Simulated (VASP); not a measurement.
# Si2N (P4_2/mnm) in VASP: notebook

Si2N is run at these levels: PBEsol; tasks: single point, relaxation of cell and atoms.

All numbers are computed with VASP 6.6.1; they aren't measurements. Logs are shortened: lines on timing, memory, paths and dates and some standing lists are left out, and cuts for length are marked.

## (1) The cell of the first run

The structure is tetragonal, space group P4_2/mnm (No. 136). The conventional cell has a = 6.402 Å, b = 6.402 Å, c = 2.544 Å, α = 90.00°, β = 90.00°, γ = 90.00°. Within 2.6 Å of Si (site symmetry m2m) lie 2 N at 1.86 Å and 2 Si at 2.54 Å. N (site symmetry mmm) has 4 Si at 1.86 Å and 2 N at 2.54 Å within 2.6 Å.

## (2) Single point, PBEsol

File INCAR:

```
ALGO     = Normal         # electronic algorithm
EDIFF    = 1E-6           # SCF threshold, eV
ENCUT    = 520            # plane-wave cutoff, eV
GGA      = PS             # functional
ISIF     = 2              # what is computed and relaxed
ISMEAR   = 0              # smearing method
LASPH    = True           # aspherical terms in the spheres
LCHARG   = False          # write CHGCAR
LREAL    = False          # projectors in reciprocal space
LWAVE    = False          # write WAVECAR
NBANDS   = 22             # bands
NELM     = 60             # most SCF steps
PREC     = Accurate       # precision mode
SIGMA    = 0.1            # smearing width, eV
```

File KPOINTS:

```
k-points
0
Gamma
  6 6 14
```

File POSCAR:

```
Si2N
1.0
    6.4024967910      0.0000000000      0.0000000000
    0.0000000000      6.4024967910      0.0000000000
    0.0000000000      0.0000000000      2.5440784705
Si N
4 2
Direct
    0.3505001608      0.3505001608      0.0000000000
    0.6494998392      0.6494998392      0.0000000000
    0.8505001608      0.1494998392      0.5000000000
    0.1494998392      0.8505001608      0.5000000000
    0.0000000000      0.0000000000      0.0000000000
    0.5000000000      0.5000000000      0.5000000000
```

Potentials or basis: VASP PAW PBE potentials, release 64 (Si, N).

Started as:

```sh
cat potpaw_PBE.64/Si/POTCAR potpaw_PBE.64/N/POTCAR > POTCAR
mpirun -np 1 vasp_std > vasp.out
```

OUTCAR:

```text
EDIFF = 1E-6
   ENCUT = 520
   GGA = PS
   ISIF = 2
   ISMEAR = 0
   LASPH = True
   LREAL = False
   NELM = 60
   PREC = Accurate

 ion  position               nearest neighbor table
   1  0.351  0.351  0.000-   6 1.86   6 1.86   2 2.71
   2  0.649  0.649  0.000-   6 1.86   6 1.86   1 2.71
   3  0.851  0.149  0.500-   5 1.86   5 1.86   4 2.71
   4  0.149  0.851  0.500-   5 1.86   5 1.86   3 2.71
   5  0.000  0.000  0.000-   3 1.86   4 1.86   3 1.86   4 1.86
   6  0.500  0.500  0.500-   1 1.86   2 1.86   1 1.86   2 1.86

  LATTYP: Found a simple tetragonal cell.
 ALAT       =     6.4024967910
 C/A-ratio  =     0.3973572426

  Lattice vectors:

 A1 = (   6.4024967910,   0.0000000000,   0.0000000000)
 A2 = (   0.0000000000,   6.4024967910,   0.0000000000)
 A3 = (   0.0000000000,   0.0000000000,   2.5440784705)

Analysis of symmetry for initial positions (statically):
=====================================================================
 Subroutine PRICEL returns:
 Original cell was already a primitive cell.

 Routine SETGRP: Setting up the symmetry group for a
 simple tetragonal supercell.

 Subroutine GETGRP returns: Found 16 space group operations
 (whereof  8 operations were pure point group operations)
 out of a pool of 16 trial point group operations.

The static configuration has the point symmetry D_2h.
 The point group associated with its full space group is D_4h.

Analysis of symmetry for dynamics (positions and initial velocities):
=====================================================================
 Subroutine PRICEL returns:
 Original cell was already a primitive cell.

 Routine SETGRP: Setting up the symmetry group for a
 simple tetragonal supercell.

 Subroutine GETGRP returns: Found 16 space group operations
 (whereof  8 operations were pure point group operations)
 out of a pool of 16 trial point group operations.

The dynamic configuration has the point symmetry D_2h.
 The point group associated with its full space group is D_4h.

 Subroutine INISYM returns: Found 16 space group operations
 (whereof  8 operations are pure point group operations),
 and found     1 'primitive' translations

----------------------------------------------------------------------------------------

                                     Primitive cell

  volume of cell :     104.2868

  direct lattice vectors                    reciprocal lattice vectors
     6.402496791  0.000000000  0.000000000     0.156189067  0.000000000  0.000000000
     0.000000000  6.402496791  0.000000000     0.000000000  0.156189067  0.000000000
     0.000000000  0.000000000  2.544078471     0.000000000  0.000000000  0.393069637

  length of vectors
     6.402496791  6.402496791  2.544078471     0.156189067  0.156189067  0.393069637

  position of ions in fractional coordinates (direct lattice)
     0.350500161  0.350500161  0.000000000
     0.649499839  0.649499839  0.000000000
     0.850500161  0.149499839  0.500000000
     0.149499839  0.850500161  0.500000000
     0.000000000  0.000000000  0.000000000
     0.500000000  0.500000000  0.500000000

  ion indices of the primitive-cell ions
   primitive index   ion index
                 1           1
                 2           2
                 3           3
                 4           4
                 5           5
                 6           6

----------------------------------------------------------------------------------------

 KPOINTS: k-points

Automatic generation of k-mesh.
 Grid dimensions read from file:
 generate k-points for:    6    6   14

 Generating k-lattice:

  Cartesian coordinates                     Fractional coordinates (reciprocal lattice)
     0.026031511  0.000000000  0.000000000     0.166666667  0.000000000  0.000000000
     0.000000000  0.026031511  0.000000000     0.000000000  0.166666667  0.000000000
     0.000000000  0.000000000  0.028076403     0.000000000  0.000000000  0.071428571

  Length of vectors
     0.026031511  0.026031511  0.028076403

  Shift w.r.t. Gamma in fractional coordinates (k-lattice)
     0.000000000  0.000000000  0.000000000

 Subroutine IBZKPT returns following result:
 ===========================================

 Found     80 irreducible k-points:

 Following reciprocal coordinates:
            Coordinates               Weight
  0.000000  0.000000  0.000000      1.000000
  0.166667  0.000000  0.000000      4.000000
  0.333333  0.000000  0.000000      4.000000
  0.500000  0.000000  0.000000      2.000000
  0.166667  0.166667  0.000000      4.000000
  0.333333  0.166667  0.000000      8.000000
[... 16 lines left out ...]
  0.333333  0.000000  0.142857      8.000000
  0.500000  0.000000  0.142857      4.000000
 [... further k-points ...]
   k-points           NKPTS =     80   k-points in BZ     NKDIM =     80   number of bands    NBANDS=     22
   number of dos      NEDOS =    301   number of ions     NIONS =      6
   total plane-waves  NPLWV =  46080
   dimension x,y,z NGX =    48 NGY =   48 NGZ =   20
   dimension x,y,z NGXF=    96 NGYF=   96 NGZF=   40
   ions per type =               4   2
   NGX,Y,Z   is equivalent  to a cutoff of  12.46, 12.46, 13.07 a.u.
   NGXF,Y,Z  is equivalent  to a cutoff of  24.93, 24.93, 26.14 a.u.
 SYSTEM =  unknown system
   PREC   = accura    normal or accurate (medium, high low for compatibility)
   ISTART =      0    job   : 0-new  1-cont  2-samecut
   ICHARG =      2    charge: 1-file 2-atom 10-const
   ISPIN  =      1    spin polarized calculation?
   LNONCOLLINEAR =      F non collinear calculations
   LSORBIT =      F    spin-orbit coupling
   LASPH  =      T    aspherical Exc in radial PAW
   ENCUT  =  520.0 eV  38.22 Ry    6.18 a.u.  11.90 11.90  4.73*2*pi/ulx,y,z
   NELM   =     60;   NELMIN=  2; NELMDL= -5     # of ELM steps
   EDIFF  = 0.1E-05   stopping-criterion for ELM
   LREAL  =      F    real-space projection
   EDIFFG = 0.1E-04   stopping-criterion for IOM
   NSW    =      0    number of steps for IOM
   IBRION =     -1    ionic relax: 0-MD 1-quasi-New 2-CG
   NFREE  =      0    steps in history (QN), initial steepest desc. (CG)
   ISIF   =      2    stress and relaxation
   ISYM   =      2    0-nonsym 1-usesym 2-fastsym
   POTIM  = 0.5000    time-step for ionic-motion
   TEBEG  =    0.0;   TEEND  =   0.0 temperature during run
   PSTRESS=    0.0 pullay stress
   NELECT =      26.0000    total number of electrons
   NUPDOWN=      -1.0000    fix difference up-down
   EMIN   =  10.00;   EMAX   =-10.00  energy-range for DOS
   EFERMI =   0.00;   METHOD = LEGACY
   ISMEAR =     0;   SIGMA  =   0.10  broadening in eV -4-tet -1-fermi 0-gaus
   EFERMI_NEDOS =   21; number of points for ismear=-14 and -15
   IALGO  =     38    algorithm
   IMIX   =      4    mixing-type and parameters
     AMIX     =   0.40;   BMIX     =  1.00
     AMIX_MAG =   1.60;   BMIX_MAG =  1.00
  volume/ion in A,a.u.               =      17.38       117.29
  Fermi-wavevector in a.u.,A,eV,Ry     =   1.030361  1.947101 14.444549  1.061644
  Thomas-Fermi vector in A             =   2.164456
   LORBIT       =      0    0 simple, 1 ext, 2 COOP (PROOUT), +10 PAW based schemes
   GGA     = PS    functional components
   LHFCALC =     F    Hartree Fock is set to
   AEXX    =    0.0000 exact exchange contribution
   IVDW    =     0    specifies the selected vdW correction
   LEPSILON=     F    determine dielectric tensor
   LRPA    =     F    only Hartree local field effects (RPA)
 non-spin polarized calculation
 Gauss-broadening in eV      SIGMA  =   0.10
  energy-cutoff  :      520.00
  volume of cell :      104.29
 maximum number of plane-waves:      2840
 NGX is ok and might be reduce to    48
   NGX = 23   NGY = 23   NGZ =  9

 number of electron      25.9999998 magnetization

 Free energy of the ion-electron system (eV)
  ---------------------------------------------------
  ext. energy  EPLUGINS =         0.00000000
  ---------------------------------------------------
  free energy    TOTEN  =       -37.14470141 eV

  energy without entropy =      -37.13728118  energy(sigma->0) =      -37.14099130

 E-fermi :   5.1333     XC(G=0):  -9.5044

 val. band max:        5.1241875838   @ k =   0.1667   0.0000   0.4286
 cond. band min:       5.1659275021   @ k =   0.5000   0.3333   0.2143
 fundamental gap:      0.0417399183
 Fermi energy:         5.1332987464

 k-point     1 :       0.0000    0.0000    0.0000
  band No.  band energies     occupation
      1     -13.5735      2.00000
      2     -13.4131      2.00000
      3      -5.8158      2.00000
      4      -5.8158      2.00000
      5      -1.6757      2.00000
      6      -1.3242      2.00000
[... 14 lines left out ...]
     21      12.7551      0.00000
     22      12.7551      0.00000

 k-point     2 :       0.1667    0.0000    0.0000
  band No.  band energies     occupation
      1     -13.5628      2.00000
      2     -13.4239      2.00000
      3      -5.8161      2.00000
      4      -5.8140      2.00000
      5      -1.9638      2.00000
      6      -1.5424      2.00000
[... 14 lines left out ...]
     21      12.1766      0.00000
     22      12.4287      0.00000

 k-point     3 :       0.3333    0.0000    0.0000
  band No.  band energies     occupation
      1     -13.5334      2.00000
      2     -13.4532      2.00000
      3      -5.8153      2.00000
      4      -5.8118      2.00000
      5      -2.1625      2.00000
      6      -1.8978      2.00000
[... 14 lines left out ...]
     21      12.1586      0.00000
     22      12.4707      0.00000
[... 476 lines left out ...]
 k-point    23 :       0.3333    0.0000    0.1429
  band No.  band energies     occupation
      1     -13.1960      2.00000
      2     -13.1195      2.00000
      3      -5.4413      2.00000
      4      -5.4381      2.00000
      5      -1.7922      2.00000
      6      -1.5192      2.00000
[... 14 lines left out ...]
     21      12.1758      0.00000
     22      12.4861      0.00000

 k-point    24 :       0.5000    0.0000    0.1429
  band No.  band energies     occupation
      1     -13.1577      2.00000
      2     -13.1577      2.00000
      3      -5.4392      2.00000
      4      -5.4392      2.00000
      5      -1.7539      2.00000
      6      -1.7539      2.00000
[... 14 lines left out ...]
     21      12.1696      0.00000
     22      12.1696      0.00000

 [... further k-points ...]

------------------------ aborting loop because EDIFF is reached ----------------------------------------

  FORCE on cell =-STRESS in cart. coord.  units (eV):
  Direction    XX          YY          ZZ          XY          YZ          ZX
  --------------------------------------------------------------------------------------
  -------------------------------------------------------------------------------------
  Total       -0.0540899     -0.0540899      0.1253135      0.0000000      0.0000000      0.0000000
  in kB       -0.8309930     -0.8309930      1.9252144      0.0000000      0.0000000      0.0000000
  external PRESSURE =       0.0877428 kB  Pullay stress =       0.0000000 kB

 VOLUME and BASIS-vectors are now :
 -----------------------------------------------------------------------------
  energy-cutoff  :      520.00
  volume of cell :      104.29
      direct lattice vectors                 reciprocal lattice vectors
     6.402496791  0.000000000  0.000000000     0.156189067  0.000000000  0.000000000
     0.000000000  6.402496791  0.000000000     0.000000000  0.156189067  0.000000000
     0.000000000  0.000000000  2.544078471     0.000000000  0.000000000  0.393069637

 POSITION                                       TOTAL-FORCE (eV/Angst)
 -----------------------------------------------------------------------------------
      2.24408      2.24408      0.00000         0.009769      0.009769     -0.000000
      4.15842      4.15842      0.00000        -0.009769     -0.009769      0.000000
      5.44532      0.95717      1.27204         0.009769     -0.009769     -0.000000
      0.95717      5.44532      1.27204        -0.009769      0.009769     -0.000000
      0.00000      0.00000      0.00000         0.000000      0.000000     -0.000000
      3.20125      3.20125      1.27204         0.000000      0.000000     -0.000000
 -----------------------------------------------------------------------------------
    total drift:                                0.000000     -0.000000      0.000000

  FREE ENERGIE OF THE ION-ELECTRON SYSTEM (eV)
  ---------------------------------------------------
  free  energy   TOTEN  =       -37.1447014100 eV

  energy  without entropy=      -37.1372811812  energy(sigma->0) =      -37.14099130
```

It took 2.4 min on 1 thread of Intel Xeon 8259CL, shared host; peak memory 0.29 GiB.

What came out:

```yaml
Free_energy: -37.1447 eV
Pressure: 0.0 GPa
Largest_force: 0.014 eV/Å
Band_gap_on_the_k_mesh: zero (bands 13 and 14 overlap by 2.41 eV)
```

Forces on the atoms (eV/Å):
```
Si   0.010  0.010  0.000
Si  -0.010 -0.010  0.000
Si   0.010 -0.010  0.000
Si  -0.010  0.010  0.000
N    0.000  0.000  0.000
N    0.000  0.000  0.000
```

Stress tensor (GPa, compression positive):
```
-0.08  0.00  0.00
 0.00 -0.08  0.00
 0.00  0.00  0.19
```

Caveat: the PAW data sets were made with another functional, which shifts forces and pressure a little.

## (3) Relaxation of cell and atoms, PBEsol

File INCAR:

```
ALGO = Normal
EDIFF = 1E-6
EDIFFG = -0.01
ENCUT = 600
GGA = PS
IBRION = 2
ISIF = 3
ISMEAR = 0
LASPH = T
LCHARG = F
LREAL = F
LWAVE = F
NELM = 100
NSW = 80
PREC = Accurate
SIGMA = 0.1
```

KPOINTS is that of step 2.

File POSCAR:

```
Si2N
1.0
    6.3864928051      0.0000000000      0.0000000000
    0.0000000000      6.3864928051      0.0000000000
    0.0000000000      0.0000000000      2.5573134947
Si N
4 2
Direct
    0.3504415203      0.3504415203      0.0000000000
    0.6495584797      0.6495584797      0.0000000000
    0.8504415203      0.1495584797      0.5000000000
    0.1495584797      0.8504415203      0.5000000000
    0.0000000000      0.0000000000      0.0000000000
    0.5000000000      0.5000000000      0.5000000000
```

Potentials or basis: VASP PAW PBE potentials, release 64 (Si, N).

Started as:

```sh
cat potpaw_PBE.64/Si/POTCAR potpaw_PBE.64/N/POTCAR > POTCAR
mpirun -np 1 vasp_std > vasp.out
```

Run time: 8.7 min. Hardware: 1 thread of Intel Xeon 8259CL, shared host; peak memory 0.33 GiB.

The run converged. Its results:

| Item | Value |
| --- | --- |
| Free energy | -37.1484 eV |
| Relaxed volume | 17.32 Å³/atom |
| Relaxed cell | a = 6.390 Å, b = 6.390 Å, c = 2.546 Å, α = 90.00°, β = 90.00°, γ = 90.00° |
| Space group after relaxing (to 0.1 Å) | P4_2/mnm (No. 136) |
| Energy gained by relaxing | 0.3 meV/atom |
| Ionic steps | 5 |
| Pressure after relaxing | 0.0 GPa |
| Band gap on the k mesh | zero (bands 13 and 14 overlap by 2.41 eV) |

The path:
```csv
step,energy change (eV),largest force (eV/Å),pressure (GPa),volume (Å³)
1,0.0000,0.0057,-0.42,104.31
2,-0.0013,0.0436,0.42,103.62
3,-0.0019,0.0296,0.10,103.87
4,-0.0020,0.0203,-0.04,103.99
5,-0.0020,0.0010,0.01,103.94
```

Final structure:
```
Si N
1.0
     6.38995    0.00000    0.00000
     0.00000    6.38995    0.00000
     0.00000    0.00000    2.54568
Si N
4 2
Direct
  0.35033 0.35033 0.00000
  0.64967 0.64967 0.00000
  0.85033 0.14967 0.50000
  0.14967 0.85033 0.50000
  0.00000 0.00000 0.00000
  0.50000 0.50000 0.50000
```

Levels at points of the mesh, in eV from the Fermi level:
```csv
k point,band 9,band 10,band 11,band 12,band 13,band 14,band 15,band 16,band 17
"(0.00, 0.00, 0.00)",-3.29,-3.27,-3.20,-1.93,-1.93,1.64,1.99,1.99,2.37
"(0.50, 0.00, 0.00)",-3.28,-3.28,-2.93,-2.93,-1.41,-1.41,2.59,2.59,4.32
"(0.50, 0.50, 0.00)",-3.28,-3.28,-2.14,-2.14,-0.66,-0.66,1.18,1.18,3.77
"(0.00, 0.00, 0.50)",-2.39,-2.39,-1.57,-1.57,0.09,0.09,0.43,0.43,2.03
"(0.50, 0.00, 0.50)",-3.13,-3.13,-1.09,-1.09,-0.44,-0.44,1.98,1.99,2.05
"(0.50, 0.50, 0.50)",-2.33,-2.33,-0.82,-0.82,-0.50,-0.50,-0.05,-0.05,3.44
```

Caveat: the PAW data sets were made with another functional, which shifts forces and pressure a little.
